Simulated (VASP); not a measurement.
# Na (Fd-3m) in VASP: a series of runs, part 2 of 2

VASP 6.6.1.

## (4) Electric field gradients, PBE

This run uses another cell than the first one, of 54.33 Å³/atom.

Contents of INCAR:

```
ALGO = Normal
EDIFF = 1E-8
ENCUT = 520
GGA = PE
ISIF = 2
ISMEAR = -1
LASPH = T
LCHARG = F
LEFG = T
LREAL = F
LWAVE = F
NBANDS = 14
NELM = 100
PREC = Accurate
SIGMA = 0.03
```

Contents of KPOINTS:

```
k-points
0
Gamma
  10 10 10
```

Contents of POSCAR:

```
Na
1.0
    0.0000000000      3.7873748323      3.7873748323
    3.7873748323      0.0000000000      3.7873748323
    3.7873748323      3.7873748323      0.0000000000
Na
2
Direct
    0.0000000000      0.0000000000      0.0000000000
    0.2500000000      0.2500000000      0.2500000000
```

Potentials or basis: VASP PAW PBE potentials, release 64 (Na_pv).

Started as:

```
$ cat potpaw_PBE.64/Na_pv/POTCAR > POTCAR
$ mpirun -np 1 vasp_std > vasp.out
```

OUTCAR:

```text
EDIFF = 1E-8
   ENCUT = 520
   GGA = PE
   ISIF = 2
   ISMEAR = -1
   LASPH = T
   LREAL = F
   NELM = 100
   PREC = Accurate

 ion  position               nearest neighbor table
   1  0.000  0.000  0.000-
   2  0.250  0.250  0.250-

  LATTYP: Found a face centered cubic cell.
 ALAT       =     7.5747496646

  Lattice vectors:

 A1 = (   0.0000000000,   3.7873748323,   3.7873748323)
 A2 = (   3.7873748323,   0.0000000000,   3.7873748323)
 A3 = (   3.7873748323,   3.7873748323,   0.0000000000)

Analysis of symmetry for initial positions (statically):
=====================================================================
 Subroutine PRICEL returns:
 Original cell was already a primitive cell.

 Routine SETGRP: Setting up the symmetry group for a
 face centered cubic supercell.

 Subroutine GETGRP returns: Found 48 space group operations
 (whereof 24 operations were pure point group operations)
 out of a pool of 48 trial point group operations.

[... 595 lines left out ...]
     0.000000000  3.787374832  3.787374832    -0.132017564  0.132017564  0.132017564
     3.787374832  0.000000000  3.787374832     0.132017564 -0.132017564  0.132017564
     3.787374832  3.787374832  0.000000000     0.132017564  0.132017564 -0.132017564

 POSITION                                       TOTAL-FORCE (eV/Angst)
 -----------------------------------------------------------------------------------
      0.00000      0.00000      0.00000        -0.000000     -0.000000     -0.000000
      1.89369      1.89369      1.89369         0.000000      0.000000      0.000000
 -----------------------------------------------------------------------------------
    total drift:                               -0.000000     -0.000000      0.000000

  FREE ENERGIE OF THE ION-ELECTRON SYSTEM (eV)
  ---------------------------------------------------
  free  energy   TOTEN  =        -1.9499546493 eV

  energy  without entropy=       -1.9473197914  energy(sigma->0) =       -1.94863722

 Electric field gradients (V/A^2)
---------------------------------------------------------------------
 ion       V_xx      V_yy      V_zz      V_xy      V_xz      V_yz
---------------------------------------------------------------------
   1      -0.000     0.000    -0.000    -0.003    -0.003    -0.003
   2      -0.000     0.000    -0.000    -0.003    -0.003    -0.003
---------------------------------------------------------------------

 Electric field gradients after diagonalization (V/A^2)
 (convention: |V_zz| > |V_xx| > |V_yy|)
----------------------------------------------------------------------
 ion       V_xx      V_yy      V_zz     asymmetry (V_yy - V_xx)/ V_zz
----------------------------------------------------------------------
   1       0.003     0.003    -0.007       0.000
   2       0.003     0.003    -0.007       0.000
----------------------------------------------------------------------

           NMR quadrupolar parameters

 Cq : quadrupolar parameter    Cq=e*Q*V_zz/h
 eta: asymmetry parameters     (V_yy - V_xx)/ V_zz
 Q  : nuclear electric quadrupole moment in mb (millibarn)
----------------------------------------------------------------------
 ion       Cq(MHz)       eta       Q (mb)
----------------------------------------------------------------------
   1      -0.000       0.000       1.000
   2      -0.000       0.000       1.000
----------------------------------------------------------------------
```

Run time: 43 s. Hardware: 1 thread of Oxide Virtual Turin-like, shared host; peak memory 0.21 GiB.

What came out:

```
Free energy                             : -1.9500 eV
Pressure                                : 0.0 GPa
Band gap on the k mesh                  : zero (bands 7 and 8 overlap by 0.65 eV)
Largest electric field gradient by atom : under 0.05 V/Å² on every atom
```

## (5) Electric field gradients, PBE

This run uses another cell than the first one, of 54.33 Å³/atom.

Contents of INCAR:

```
SYSTEM = Na
PREC = Accurate ; ENCUT = 520
EDIFF = 1E-8 ; ISMEAR = -1
SIGMA = 0.03 ; LREAL = .FALSE.
LASPH = .TRUE. ; NELM = 80
ALGO = Normal ; ISIF = 2
LWAVE = .FALSE. ; LCHARG = .FALSE.
GGA = PE ; LEFG = .TRUE.
NBANDS = 14
```

Contents of KPOINTS:

```
regular mesh
0
G
  10 10 10
  0 0 0
```

POSCAR is that of step 4.

Potentials or basis: VASP PAW PBE potentials, release 64 (Na_pv).

Started as:

```
$ cat potpaw_PBE.64/Na_pv/POTCAR > POTCAR
$ mpirun -np 1 vasp_std > vasp.out
```

OUTCAR:

```text
SYSTEM = Na
   PREC = Accurate
   ENCUT = 520
   EDIFF = 1E-8
   ISMEAR = -1
   LREAL = .FALSE.
   LASPH = .TRUE.
   NELM = 80
   ISIF = 2
   GGA = PE

 ion  position               nearest neighbor table
   1  0.000  0.000  0.000-
   2  0.250  0.250  0.250-

  LATTYP: Found a face centered cubic cell.
 ALAT       =     7.5747496646

  Lattice vectors:

 A1 = (   0.0000000000,   3.7873748323,   3.7873748323)
 A2 = (   3.7873748323,   0.0000000000,   3.7873748323)
 A3 = (   3.7873748323,   3.7873748323,   0.0000000000)

Analysis of symmetry for initial positions (statically):
=====================================================================
 Subroutine PRICEL returns:
 Original cell was already a primitive cell.

 Routine SETGRP: Setting up the symmetry group for a
 face centered cubic supercell.

 Subroutine GETGRP returns: Found 48 space group operations
 (whereof 24 operations were pure point group operations)
 out of a pool of 48 trial point group operations.

The static configuration has the point symmetry T_d .
 The point group associated with its full space group is O_h .

Analysis of symmetry for dynamics (positions and initial velocities):
=====================================================================
 Subroutine PRICEL returns:
 Original cell was already a primitive cell.

 Routine SETGRP: Setting up the symmetry group for a
 face centered cubic supercell.

 Subroutine GETGRP returns: Found 48 space group operations
 (whereof 24 operations were pure point group operations)
 out of a pool of 48 trial point group operations.

The dynamic configuration has the point symmetry T_d .
 The point group associated with its full space group is O_h .

 Subroutine INISYM returns: Found 48 space group operations
 (whereof 24 operations are pure point group operations),
 and found     1 'primitive' translations

----------------------------------------------------------------------------------------

                                     Primitive cell

  volume of cell :     108.6538

  direct lattice vectors                    reciprocal lattice vectors
     0.000000000  3.787374832  3.787374832    -0.132017564  0.132017564  0.132017564
     3.787374832  0.000000000  3.787374832     0.132017564 -0.132017564  0.132017564
     3.787374832  3.787374832  0.000000000     0.132017564  0.132017564 -0.132017564

  length of vectors
     5.356156854  5.356156854  5.356156854     0.228661129  0.228661129  0.228661129

  position of ions in fractional coordinates (direct lattice)
     0.000000000  0.000000000  0.000000000
     0.250000000  0.250000000  0.250000000

  ion indices of the primitive-cell ions
   primitive index   ion index
                 1           1
                 2           2

----------------------------------------------------------------------------------------

 KPOINTS: regular mesh
[... 78 lines left out ...]
   PSTRESS=    0.0 pullay stress
   NELECT =      14.0000    total number of electrons
   NUPDOWN=      -1.0000    fix difference up-down
   EMIN   =  10.00;   EMAX   =-10.00  energy-range for DOS
   EFERMI =   0.00;   METHOD = LEGACY
   ISMEAR =    -1;   SIGMA  =   0.03  broadening in eV -4-tet -1-fermi 0-gaus
   EFERMI_NEDOS =   21; number of points for ismear=-14 and -15
   IALGO  =     38    algorithm
   IMIX   =      4    mixing-type and parameters
     AMIX     =   0.40;   BMIX     =  1.00
     AMIX_MAG =   1.60;   BMIX_MAG =  1.00
  volume/ion in A,a.u.               =      54.33       366.62
  Fermi-wavevector in a.u.,A,eV,Ry     =   0.826867  1.562553  9.302436  0.683710
  Thomas-Fermi vector in A             =   1.938973
   LORBIT       =      0    0 simple, 1 ext, 2 COOP (PROOUT), +10 PAW based schemes
   GGA     = PE    functional components
   LHFCALC =     F    Hartree Fock is set to
   AEXX    =    0.0000 exact exchange contribution
   IVDW    =     0    specifies the selected vdW correction
   LEPSILON=     F    determine dielectric tensor
   LRPA    =     F    only Hartree local field effects (RPA)
 non-spin polarized calculation
  energy-cutoff  :      520.00
  volume of cell :      108.65
 maximum number of plane-waves:      2954
   NGX = 19   NGY = 19   NGZ = 19

 number of electron      13.9999986 magnetization

 Free energy of the ion-electron system (eV)
  ---------------------------------------------------
  ext. energy  EPLUGINS =         0.00000000
  ---------------------------------------------------
  free energy    TOTEN  =        -1.94995465 eV

  energy without entropy =       -1.94731979  energy(sigma->0) =       -1.94863722

 E-fermi :  -0.6008     XC(G=0):  -5.4987

 val. band max:       -0.6665317798   @ k =  -0.3000   0.4000   0.1000
 cond. band min:      -0.5947669814   @ k =  -0.3000   0.4000   0.2000
 fundamental gap:      0.0717647984
 Fermi energy:        -0.6008458260

 k-point     1 :       0.0000    0.0000    0.0000
  band No.  band energies     occupation
      1     -26.0193      2.00000
      2     -26.0192      2.00000
      3     -26.0192      2.00000
      4     -25.9852      2.00000
      5     -25.9852      2.00000
      6     -25.9852      2.00000
      7      -3.1530      2.00000
      8       3.9841      0.00000
      9       3.9841      0.00000
     10       3.9841      0.00000
     11       4.3082      0.00000
     12       4.3082      0.00000
     13       4.3082      0.00000
     14       5.9881      0.00000
[... 377 lines left out ...]
      1     -26.0252      2.00000
      2     -26.0249      2.00000
      3     -26.0104      2.00000
      4     -25.9947      2.00000
      5     -25.9798      2.00000
      6     -25.9796      2.00000
      7      -1.8163      2.00000
      8       1.0666      0.00000
      9       1.4625      0.00000
     10       2.0535      0.00000
     11       2.7305      0.00000
     12       3.4255      0.00000
     13       6.9033      0.00000
     14       7.4033      0.00000

 [... further k-points ...]
[... 5 lines left out ...]
  --------------------------------------------------------------------------------------
  -------------------------------------------------------------------------------------
  Total        0.0003261      0.0003261      0.0003261      0.0000000      0.0000000      0.0000000
  in kB        0.0048089      0.0048089      0.0048089      0.0000000      0.0000000      0.0000000
  external PRESSURE =       0.0048089 kB  Pullay stress =       0.0000000 kB

 VOLUME and BASIS-vectors are now :
 -----------------------------------------------------------------------------
  energy-cutoff  :      520.00
  volume of cell :      108.65
      direct lattice vectors                 reciprocal lattice vectors
     0.000000000  3.787374832  3.787374832    -0.132017564  0.132017564  0.132017564
     3.787374832  0.000000000  3.787374832     0.132017564 -0.132017564  0.132017564
     3.787374832  3.787374832  0.000000000     0.132017564  0.132017564 -0.132017564

 POSITION                                       TOTAL-FORCE (eV/Angst)
 -----------------------------------------------------------------------------------
      0.00000      0.00000      0.00000        -0.000000     -0.000000     -0.000000
      1.89369      1.89369      1.89369         0.000000      0.000000      0.000000
 -----------------------------------------------------------------------------------
    total drift:                               -0.000000     -0.000000      0.000000

  FREE ENERGIE OF THE ION-ELECTRON SYSTEM (eV)
  ---------------------------------------------------
  free  energy   TOTEN  =        -1.9499546493 eV

  energy  without entropy=       -1.9473197914  energy(sigma->0) =       -1.94863722

 Electric field gradients (V/A^2)
---------------------------------------------------------------------
 ion       V_xx      V_yy      V_zz      V_xy      V_xz      V_yz
---------------------------------------------------------------------
   1      -0.000     0.000    -0.000    -0.003    -0.003    -0.003
   2      -0.000     0.000    -0.000    -0.003    -0.003    -0.003
---------------------------------------------------------------------

 Electric field gradients after diagonalization (V/A^2)
 (convention: |V_zz| > |V_xx| > |V_yy|)
----------------------------------------------------------------------
 ion       V_xx      V_yy      V_zz     asymmetry (V_yy - V_xx)/ V_zz
----------------------------------------------------------------------
   1       0.003     0.003    -0.007       0.000
   2       0.003     0.003    -0.007       0.000
----------------------------------------------------------------------

           NMR quadrupolar parameters

 Cq : quadrupolar parameter    Cq=e*Q*V_zz/h
 eta: asymmetry parameters     (V_yy - V_xx)/ V_zz
 Q  : nuclear electric quadrupole moment in mb (millibarn)
----------------------------------------------------------------------
 ion       Cq(MHz)       eta       Q (mb)
----------------------------------------------------------------------
   1      -0.000       0.000       1.000
   2      -0.000       0.000       1.000
----------------------------------------------------------------------
```

stdout:

```text
POSCAR found type information on POSCAR Na
 POSCAR found :  1 types and       2 ions
 scaLAPACK will be used
 LDA part: xc-table for (Slater+PW92), standard interpolation
 POSCAR, INCAR and KPOINTS ok, starting setup
 FFT: planning ... GRIDC
 FFT: planning ... GRID_SOFT
 FFT: planning ... GRID
 WAVECAR not read
 entering main loop
ion   1

ion   2
```

Wall time 83 s (1 thread of Oxide Virtual Turin-like, shared host); peak memory 0.21 GiB.

Results:

* Free energy: -1.9500 eV
* Pressure: 0.0 GPa
* Band gap on the k mesh: zero (bands 7 and 8 overlap by 0.65 eV)
* Largest electric field gradient by atom: under 0.05 V/Å² on every atom

Levels at points of the mesh, in eV from the Fermi level:
| k point | band 5 | band 6 | band 7 | band 8 | band 9 | band 10 |
| --- | --- | --- | --- | --- | --- | --- |
| (0.00, 0.00, 0.00) | -25.38 | -25.38 | -2.55 | 4.58 | 4.58 | 4.58 |
| (0.50, 0.00, 0.00) | -25.38 | -25.38 | -0.82 | -0.30 | 3.85 | 3.85 |
| (0.50, 0.50, 0.00) | -25.38 | -25.38 | 0.04 | 0.04 | 2.39 | 2.39 |

## (6) Summary

```csv
cell,gap on the mesh (eV),pressure (GPa)
"a = 5.248 Å, angles 60.0°, 2 atoms",none,0.2
"a = 5.320 Å, angles 60.0°, 2 atoms",none,0.1
"a = 5.356 Å, angles 60.0°, 2 atoms",none,0.0
```

Alike in all rows: task electric field gradients; level PBE; potentials or basis VASP PAW PBE potentials, release 64 (Na_pv); no spin polarisation; k mesh 10 × 10 × 10; cutoff (eV) 520; smearing fermi-dirac 0.03 eV.

Total energies depend on the potentials used, so only differences within one code and one set of settings carry meaning.

The gap in the log of VASP goes by the Fermi energy; the results here count the filled bands.